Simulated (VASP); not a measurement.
# SiBBr (P4/mmm) in VASP: further runs

Runs on SiBBr. Level: PBE. Tasks: single point, relaxation of cell and atoms.

All numbers are computed with VASP 6.6.1; they aren't measurements. Logs are shortened: lines on timing, memory, paths and dates and some standing lists are left out, and cuts for length are marked.

## (1) The cell of the first run

It takes space group P4/mmm (No. 123, tetragonal). The conventional cell has a = 3.171 Å, b = 3.171 Å, c = 4.932 Å, α = 90.00°, β = 90.00°, γ = 90.00°. Si (site symmetry 4/mmm) has 4 B at 2.24 Å within 3.0 Å. Within 3.0 Å of B (site symmetry 4/mmm) lie 4 Si at 2.24 Å and 2 Br at 2.47 Å. Within 3.4 Å of Br (site symmetry 4/mmm) lie 2 B at 2.47 Å and 4 Br at 3.17 Å and 8 Si at 3.33 Å.

The cell was generated, and may not be a known phase.

## (2) Single point, PBE

INCAR reads:

```
PREC     = Accurate       # precision mode
ENCUT    = 500            # plane-wave cutoff, eV
EDIFF    = 1E-6           # SCF threshold, eV
ISMEAR   = 0              # smearing method
SIGMA    = 0.1            # smearing width, eV
LREAL    = False          # projectors in reciprocal space
LASPH    = True           # aspherical terms in the spheres
NELM     = 120            # most SCF steps
ALGO     = Normal         # electronic algorithm
ISIF     = 2              # what is computed and relaxed
LWAVE    = False          # write WAVECAR
LCHARG   = False          # write CHGCAR
GGA      = PE             # functional
NBANDS   = 14             # bands
GGA_COMPAT= False
```

KPOINTS reads:

```
Automatic mesh
0
Gamma
  4 4 6
```

POSCAR reads:

```
SiBBr
1.0
    3.1712667362      0.0000000000      0.0000000000
    0.0000000000      3.1712667362      0.0000000000
    0.0000000000      0.0000000000      4.9324288637
Si B Br
1 1 1
Direct
    0.0000000000      0.0000000000      0.0000000000
    0.5000000000      0.5000000000      0.0000000000
    0.5000000000      0.5000000000      0.5000000000
```

Potentials or basis: VASP PAW PBE potentials, release 64 (Si, B, Br).

Command:

```
cat potpaw_PBE.64/Si/POTCAR potpaw_PBE.64/B/POTCAR potpaw_PBE.64/Br/POTCAR > POTCAR
mpirun -np 1 vasp_std > vasp.out
```

OUTCAR:

```text
PREC = Accurate
   ENCUT = 500
   EDIFF = 1E-6
   ISMEAR = 0
   LREAL = False
   LASPH = True
   NELM = 120
   ISIF = 2
   GGA = PE

 ion  position               nearest neighbor table
   1  0.000  0.000  0.000-   2 2.24   2 2.24   2 2.24   2 2.24
   2  0.500  0.500  0.000-   1 2.24   1 2.24   1 2.24   1 2.24   3 2.47   3 2.47
   3  0.500  0.500  0.500-   2 2.47   2 2.47

  LATTYP: Found a simple tetragonal cell.
 ALAT       =     3.1712667362
 C/A-ratio  =     1.5553497306

  Lattice vectors:

 A1 = (   3.1712667362,   0.0000000000,   0.0000000000)
 A2 = (   0.0000000000,   3.1712667362,   0.0000000000)
 A3 = (   0.0000000000,   0.0000000000,   4.9324288637)

Analysis of symmetry for initial positions (statically):
=====================================================================
 Subroutine PRICEL returns:
 Original cell was already a primitive cell.

 Routine SETGRP: Setting up the symmetry group for a
 simple tetragonal supercell.

 Subroutine GETGRP returns: Found 16 space group operations
 (whereof 16 operations were pure point group operations)
 out of a pool of 16 trial point group operations.

The static configuration has the point symmetry D_4h.

Analysis of symmetry for dynamics (positions and initial velocities):
=====================================================================
 Subroutine PRICEL returns:
 Original cell was already a primitive cell.

 Routine SETGRP: Setting up the symmetry group for a
 simple tetragonal supercell.

 Subroutine GETGRP returns: Found 16 space group operations
 (whereof 16 operations were pure point group operations)
 out of a pool of 16 trial point group operations.

The dynamic configuration has the point symmetry D_4h.

 Subroutine INISYM returns: Found 16 space group operations
 (whereof 16 operations are pure point group operations),
 and found     1 'primitive' translations

----------------------------------------------------------------------------------------

                                     Primitive cell

  volume of cell :      49.6051

  direct lattice vectors                    reciprocal lattice vectors
     3.171266736  0.000000000  0.000000000     0.315331406  0.000000000  0.000000000
     0.000000000  3.171266736  0.000000000     0.000000000  0.315331406  0.000000000
     0.000000000  0.000000000  4.932428864     0.000000000  0.000000000  0.202739873

  length of vectors
     3.171266736  3.171266736  4.932428864     0.315331406  0.315331406  0.202739873

  position of ions in fractional coordinates (direct lattice)
     0.000000000  0.000000000  0.000000000
     0.500000000  0.500000000  0.000000000
     0.500000000  0.500000000  0.500000000

  ion indices of the primitive-cell ions
   primitive index   ion index
                 1           1
                 2           2
                 3           3

----------------------------------------------------------------------------------------

 KPOINTS: Automatic mesh

Automatic generation of k-mesh.
 Grid dimensions read from file:
 generate k-points for:    4    4    6

 Generating k-lattice:

  Cartesian coordinates                     Fractional coordinates (reciprocal lattice)
     0.078832852  0.000000000  0.000000000     0.250000000  0.000000000  0.000000000
     0.000000000  0.078832852  0.000000000     0.000000000  0.250000000  0.000000000
     0.000000000  0.000000000  0.033789979     0.000000000  0.000000000  0.166666667

  Length of vectors
     0.078832852  0.078832852  0.033789979

  Shift w.r.t. Gamma in fractional coordinates (k-lattice)
     0.000000000  0.000000000  0.000000000

 Subroutine IBZKPT returns following result:
 ===========================================

 Found     24 irreducible k-points:

 Following reciprocal coordinates:
            Coordinates               Weight
  0.000000  0.000000  0.000000      1.000000
  0.250000  0.000000  0.000000      4.000000
  0.500000  0.000000  0.000000      2.000000
  0.250000  0.250000  0.000000      4.000000
  0.500000  0.250000  0.000000      4.000000
  0.500000  0.500000  0.000000      1.000000
[... 16 lines left out ...]
  0.500000  0.250000  0.500000      4.000000
  0.500000  0.500000  0.500000      1.000000
   k-points           NKPTS =     24   k-points in BZ     NKDIM =     24   number of bands    NBANDS=     14
   number of dos      NEDOS =    301   number of ions     NIONS =      3
   total plane-waves  NPLWV =  20736
   dimension x,y,z NGX =    24 NGY =   24 NGZ =   36
   dimension x,y,z NGXF=    48 NGYF=   48 NGZF=   72
   ions per type =               1   1   1
   NGX,Y,Z   is equivalent  to a cutoff of  12.58, 12.58, 12.13 a.u.
   NGXF,Y,Z  is equivalent  to a cutoff of  25.16, 25.16, 24.27 a.u.
 SYSTEM =  unknown system
   PREC   = accura    normal or accurate (medium, high low for compatibility)
   ISTART =      0    job   : 0-new  1-cont  2-samecut
   ICHARG =      2    charge: 1-file 2-atom 10-const
[... 32 lines left out ...]
   LHFCALC =     F    Hartree Fock is set to
   AEXX    =    0.0000 exact exchange contribution
   IVDW    =     0    specifies the selected vdW correction
   LEPSILON=     F    determine dielectric tensor
   LRPA    =     F    only Hartree local field effects (RPA)
 non-spin polarized calculation
 Gauss-broadening in eV      SIGMA  =   0.10
  energy-cutoff  :      500.00
  volume of cell :       49.61
 maximum number of plane-waves:      1304
 NGX is ok and might be reduce to    24

 number of electron      13.9999999 magnetization

 Free energy of the ion-electron system (eV)
  ---------------------------------------------------
  ext. energy  EPLUGINS =         0.00000000
  ---------------------------------------------------
  free energy    TOTEN  =       -11.36518890 eV

  energy without entropy =      -11.36131962  energy(sigma->0) =      -11.36325426

 E-fermi :   5.6566     XC(G=0): -10.2141

 val. band max:        5.5664374655   @ k =   0.2500   0.2500   0.5000
 cond. band min:       5.7519633938   @ k =   0.5000   0.2500   0.5000
 fundamental gap:      0.1855259283
 Fermi energy:         5.6565903760

 k-point     1 :       0.0000    0.0000    0.0000
  band No.  band energies     occupation
      1     -10.9911      2.00000
      2      -5.1295      2.00000
      3      -1.4061      2.00000
      4       3.5125      2.00000
      5       3.5125      2.00000
      6       6.0270      0.00000
      7       6.0270      0.00000
      8       7.1710      0.00000
      9       8.0696      0.00000
     10      10.3279      0.00000
     11      12.2385      0.00000
     12      13.4070      0.00000
     13      15.1311      0.00000
     14      15.3317      0.00000

 k-point     2 :       0.2500    0.0000    0.0000
  band No.  band energies     occupation
      1     -10.5730      2.00000
      2      -4.4964      2.00000
      3      -0.8144      2.00000
      4       0.3620      2.00000
      5       3.2692      2.00000
      6       3.9906      2.00000
      7       6.5268      0.00000
      8       6.8204      0.00000
      9       8.8284      0.00000
     10      11.3034      0.00000
     11      12.5651      0.00000
     12      13.4378      0.00000
     13      14.7345      0.00000
     14      15.2980      0.00000

 k-point     3 :       0.5000    0.0000    0.0000
  band No.  band energies     occupation
      1     -10.0622      2.00000
      2      -3.4365      2.00000
      3      -1.8097      2.00000
      4       0.0331      2.00000
      5       1.1188      2.00000
      6       4.5702      2.00000
      7       5.0999      2.00000
      8       7.6132      0.00000
      9       9.6225      0.00000
     10      10.5574      0.00000
     11      11.2858      0.00000
     12      11.5433      0.00000
     13      16.2289      0.00000
     14      16.9652      0.00000
[... 324 lines left out ...]
 k-point    23 :       0.5000    0.2500    0.5000
  band No.  band energies     occupation
      1      -9.6275      2.00000
      2      -2.6922      2.00000
      3      -2.0658      2.00000
      4       0.0766      2.00000
      5       2.5648      2.00000
      6       2.8943      2.00000
      7       4.7692      2.00000
      8       5.7520      0.17741
      9       6.9204      0.00000
     10       7.2398      0.00000
     11      13.1999      0.00000
     12      13.5537      0.00000
     13      15.1626      0.00000
     14      15.8031      0.00000

 k-point    24 :       0.5000    0.5000    0.5000
  band No.  band energies     occupation
      1      -9.2328      2.00000
      2      -1.1757      2.00000
      3       0.3925      2.00000
      4       0.3925      2.00000
      5       0.7122      2.00000
      6       0.8644      2.00000
      7       0.8644      2.00000
      8       5.8683      0.00275
      9       6.0505      0.00000
     10       7.6488      0.00000
     11      13.7898      0.00000
     12      13.7898      0.00000
     13      14.5548      0.00000
     14      15.4059      0.00000

------------------------ aborting loop because EDIFF is reached ----------------------------------------

  FORCE on cell =-STRESS in cart. coord.  units (eV):
  Direction    XX          YY          ZZ          XY          YZ          ZX
  --------------------------------------------------------------------------------------
  -------------------------------------------------------------------------------------
  Total        0.0241646      0.0241646      0.0347183      0.0000000     -0.0000000      0.0000000
  in kB        0.7804838      0.7804838      1.1213542      0.0000000     -0.0000000      0.0000000
  external PRESSURE =       0.8941073 kB  Pullay stress =       0.0000000 kB

 VOLUME and BASIS-vectors are now :
 -----------------------------------------------------------------------------
  energy-cutoff  :      500.00
  volume of cell :       49.61
      direct lattice vectors                 reciprocal lattice vectors
     3.171266736  0.000000000  0.000000000     0.315331406  0.000000000  0.000000000
     0.000000000  3.171266736  0.000000000     0.000000000  0.315331406  0.000000000
     0.000000000  0.000000000  4.932428864     0.000000000  0.000000000  0.202739873

 POSITION                                       TOTAL-FORCE (eV/Angst)
 -----------------------------------------------------------------------------------
      0.00000      0.00000      0.00000         0.000000      0.000000      0.000000
      1.58563      1.58563      0.00000         0.000000      0.000000      0.000000
      1.58563      1.58563      2.46621         0.000000      0.000000      0.000000
 -----------------------------------------------------------------------------------
    total drift:                                0.000000     -0.000000     -0.000000

  FREE ENERGIE OF THE ION-ELECTRON SYSTEM (eV)
  ---------------------------------------------------
  free  energy   TOTEN  =       -11.3651889021 eV

  energy  without entropy=      -11.3613196164  energy(sigma->0) =      -11.36325426
```

It took 11 s on 1 thread of Intel Xeon 8481C, shared host; peak memory 0.16 GiB.

Results:

```
Free energy            : -11.3652 eV
Pressure               : 0.1 GPa
Band gap on the k mesh : zero (bands 7 and 8 overlap by 4.54 eV)
```

Caveat: the k points lie up to 0.50 Å⁻¹ apart, too coarse for converged energies and pressures of a metal.

## (3) Single point, PBE

This run uses another cell than the first one, of 16.42 Å³/atom.

INCAR reads:

```
  PREC = Accurate
  ENCUT = 500
  EDIFF = 1E-6
  ISMEAR = 0
  SIGMA = 0.1
  LREAL = F
  LASPH = T
  NELM = 120
  ALGO = Normal
  ISIF = 2
  LWAVE = F
  LCHARG = T
  GGA = PE
  LELF = T
  LVHAR = T
  NBANDS = 14
  GGA_COMPAT = F
```

KPOINTS reads:

```
Automatic mesh
0
Gamma
  6 6 4
```

POSCAR reads:

```
SiBBr
1.0
    3.1422598359      0.0000000000      0.0000000000
    0.0000000000      3.1422598359      0.0000000000
    0.0000000000      0.0000000000      4.9875052608
Si B Br
1 1 1
Direct
    0.0000000000      0.0000000000      0.0000000000
    0.5000000000      0.5000000000      0.0000000000
    0.5000000000      0.5000000000      0.5000000000
```

Potentials or basis: VASP PAW PBE potentials, release 64 (Si, B, Br).

Command:

```
cat potpaw_PBE.64/Si/POTCAR potpaw_PBE.64/B/POTCAR potpaw_PBE.64/Br/POTCAR > POTCAR
mpirun -np 1 vasp_std > vasp.out
```

It took 9.5 s on 1 thread of Intel Xeon (Emerald Rapids), shared host; peak memory 0.16 GiB.

It converged, with:

```
Free energy            : -11.3264 eV
Pressure               : 0.1 GPa
Band gap on the k mesh : zero (bands 7 and 8 overlap by 4.10 eV)
```

Levels at points of the mesh, in eV from the Fermi level:
| k point | band 4 | band 5 | band 6 | band 7 | band 8 | band 9 | band 10 | band 11 |
| --- | --- | --- | --- | --- | --- | --- | --- | --- |
| (0.00, 0.00, 0.00) | -1.93 | -1.93 | 0.41 | 0.41 | 1.83 | 2.40 | 4.74 | 6.55 |
| (0.50, 0.00, 0.00) | -5.45 | -4.55 | -0.79 | -0.56 | 1.96 | 4.11 | 5.10 | 5.39 |
| (0.50, 0.50, 0.00) | -5.04 | -4.60 | -4.43 | -3.19 | -3.19 | 1.86 | 4.35 | 4.35 |
| (0.00, 0.00, 0.50) | -2.20 | -1.09 | -1.09 | -0.82 | -0.82 | 2.71 | 3.87 | 5.20 |
| (0.50, 0.00, 0.50) | -6.05 | -1.49 | -0.43 | 0.61 | 1.30 | 2.08 | 4.21 | 5.02 |
| (0.50, 0.50, 0.50) | -5.37 | -4.89 | -4.65 | -4.65 | 0.15 | 0.54 | 2.01 | 8.02 |

## (4) Relaxation of cell and atoms, PBE

INCAR reads:

```
SYSTEM = SiBBr
  PREC = Accurate
  ENCUT = 500
  EDIFF = 1E-7
  ISMEAR = 0
  SIGMA = 0.1
  LREAL = .False.
  LASPH = .True.
  NELM = 120
  ALGO = Normal
  ISIF = 3
  LWAVE = .False.
  LCHARG = .False.
  GGA = PE
  IBRION = 2
  NSW = 90
  EDIFFG = -0.04
  GGA_COMPAT = .False.
  NELMIN = 4
```

KPOINTS reads:

```
Automatic mesh
0
Gamma
  6 6 4
  0 0 0
```

POSCAR reads:

```
SiBBr
1.0
    3.1712667362      0.0000000000      0.0000000000
    0.0000000000      3.1712667362      0.0000000000
    0.0000000000      0.0000000000      4.9324288637
Si B Br
1 1 1
Direct
    0.0000000000      0.0000000000      0.0000000000
    0.5000000000      0.5000000000      0.0000000000
    0.5000000000      0.5000000000      0.5000000000
```

Command:

```
cat potpaw_PBE.64/Si/POTCAR potpaw_PBE.64/B/POTCAR potpaw_PBE.64/Br/POTCAR > POTCAR
mpirun -np 1 vasp_std > vasp.out
```

Run time: 22 s. Hardware: 1 thread of Intel Xeon 8481C, shared host; peak memory 0.16 GiB.

Results (log left out):

```
Free energy                           : -11.3265 eV
Relaxed volume                        : 16.41 Å³/atom
Relaxed cell                          : a = 3.143 Å, b = 3.143 Å, c = 4.984 Å, α = 90.00°, β = 90.00°, γ = 90.00°
Space group after relaxing (to 0.1 Å) : P4/mmm (No. 123)
Energy gained by relaxing             : 2.5 meV/atom
Ionic steps                           : 4
Pressure after relaxing               : 0.1 GPa
Band gap on the k mesh                : zero (bands 7 and 8 overlap by 4.10 eV)
```

Stress tensor (GPa, compression positive):
```
0.05 0.00 0.00
0.00 0.05 0.00
0.00 0.00 0.15
```

Step by step:
| step | energy change (eV) | largest force (eV/Å) | pressure (GPa) | volume (Å³) |
| --- | --- | --- | --- | --- |
| 1 | 0.0000 | 0.0000 | -0.81 | 49.61 |
| 2 | -0.0070 | 0.0000 | 0.33 | 49.00 |
| 3 | -0.0070 | 0.0000 | 0.38 | 48.98 |
| 4 | -0.0075 | 0.0000 | 0.08 | 49.22 |

Final structure:
```
Si B Br
1.0
     3.14258    0.00000    0.00000
     0.00000    3.14258    0.00000
     0.00000    0.00000    4.98351
Si B Br
1 1 1
Cartesian
  0.0000 0.0000 0.0000
  1.5713 1.5713 0.0000
  1.5713 1.5713 2.4918
```

Levels at points of the mesh, in eV from the Fermi level:
```tsv
k point	band 5	band 6	band 7	band 8	band 9	band 10
(0.00, 0.00, 0.00)	-1.94	0.41	0.41	1.82	2.40	4.73
(0.50, 0.00, 0.00)	-4.55	-0.80	-0.56	1.96	4.10	5.09
(0.50, 0.50, 0.00)	-4.61	-4.45	-3.19	-3.19	1.86	4.34
(0.00, 0.00, 0.50)	-1.10	-1.10	-0.82	-0.82	2.70	3.85
(0.50, 0.00, 0.50)	-1.49	-0.44	0.61	1.30	2.09	4.21
(0.50, 0.50, 0.50)	-4.89	-4.66	-4.66	0.16	0.53	2.01
```

## (5) Relaxation of cell and atoms, PBE

This run uses another cell than the first one, of 19.90 Å³/atom.

INCAR reads:

```
SYSTEM = SiBBr
  PREC = Accurate
  ENCUT = 500
  EDIFF = 1E-7
  ISMEAR = 0
  SIGMA = 0.1
  LREAL = .FALSE.
  LASPH = .TRUE.
  NELM = 120
  ALGO = Normal
  ISIF = 3
  LWAVE = .FALSE.
  LCHARG = .FALSE.
  GGA = PE
  IBRION = 2
  NSW = 90
  EDIFFG = -0.04
  GGA_COMPAT = .FALSE.
  NELMIN = 4
```

KPOINTS reads:

```
regular mesh
0
G
  4 4 6
  0 0 0
```

POSCAR reads:

```
SiBBr
1.0
    4.5162963500      0.0000000000      0.0000000000
    0.0000000000      4.5162963500      0.0000000000
    0.0000000000      0.0000000000      2.9261836100
Si B Br
1 1 1
Direct
    0.0000000000      0.0000000000      0.0000000000
    0.5000000000      0.5000000000      0.0000000000
    0.5000000000      0.5000000000      0.5000000000
```

Command:

```
cat potpaw_PBE.64/Si/POTCAR potpaw_PBE.64/B/POTCAR potpaw_PBE.64/Br/POTCAR > POTCAR
mpirun -np 1 vasp_std > vasp.out
```

Run time: 2.2 min. Hardware: 1 thread of Intel Xeon 8481C, shared host; peak memory 0.2 GiB.

Results (log left out):

```
Free energy                           : -11.3058 eV
Relaxed volume                        : 16.41 Å³/atom
Relaxed cell                          : a = 3.176 Å, b = 3.176 Å, c = 4.881 Å, α = 90.00°, β = 90.00°, γ = 90.00°
Space group after relaxing (to 0.1 Å) : P4/mmm (No. 123)
Pressure after relaxing               : 0.0 GPa
Band gap on the k mesh                : zero (bands 7 and 8 overlap by 4.51 eV)
```

Stress tensor (GPa, compression positive):
```
-0.08  0.00  0.00
 0.00 -0.08  0.00
 0.00  0.00  0.27
```

Final structure:
```
Si B Br
1.0
     3.17599    0.00000    0.00000
     0.00000    3.17599    0.00000
     0.00000    0.00000    4.88134
Si B Br
1 1 1
Cartesian
  3.1760 0.0000 0.0000
  1.5880 1.5880 0.0000
  1.5880 1.5880 2.4407
```

Levels at points of the mesh, in eV from the Fermi level:
```csv
k point,band 4,band 5,band 6,band 7,band 8,band 9,band 10,band 11
"(0.00, 0.00, 0.00)",-2.31,-2.31,0.33,0.33,1.33,2.43,4.55,6.69
"(0.50, 0.00, 0.00)",-5.80,-4.57,-1.26,-0.62,1.91,3.86,4.79,5.70
"(0.50, 0.50, 0.00)",-5.22,-4.88,-4.64,-3.15,-3.15,1.73,4.22,4.22
"(0.00, 0.00, 0.50)",-2.01,-1.52,-1.52,-0.93,-0.93,2.44,3.45,5.12
"(0.50, 0.00, 0.50)",-6.28,-1.42,-0.89,0.77,1.16,2.15,3.99,4.91
"(0.50, 0.50, 0.50)",-5.33,-5.02,-4.92,-4.92,0.25,0.28,2.06,8.21
```

Caveat: the volume moved by over 15 % at a fixed basis, so the end points are rough.

## (6) Summary

| task | cell | k mesh | gap on the mesh (eV) | pressure (GPa) | relaxed volume (Å³/atom) |
| --- | --- | --- | --- | --- | --- |
| single point | a = 3.171, b = 3.171, c = 4.932 Å, 3 atoms | 4 × 4 × 6 | none | 0.1 | - |
| single point | a = 3.142, b = 3.142, c = 4.988 Å, 3 atoms | 6 × 6 × 4 | none | 0.1 | - |
| relaxation of cell and atoms | relaxed from a = 3.171, b = 3.171, c = 4.932 Å, 3 atoms | 6 × 6 × 4 | none | 0.1 | 16.41 |
| relaxation of cell and atoms | relaxed from a = 4.516, b = 4.516, c = 2.926 Å, 3 atoms | 4 × 4 × 6 | none | 0.0 | 16.41 |

Alike in all rows: level PBE; potentials or basis VASP PAW PBE potentials, release 64 (Si, B, Br); no spin polarisation; cutoff (eV) 500; smearing gaussian 0.1 eV.

Caveats: some runs use coarse meshes; the volume moved by over 15 % at a fixed basis, so the end points are rough (at least some runs).

Absolute energies hang on the potentials; compare differences alone.

The gap in the log of VASP goes by the Fermi energy; the results here count the filled bands.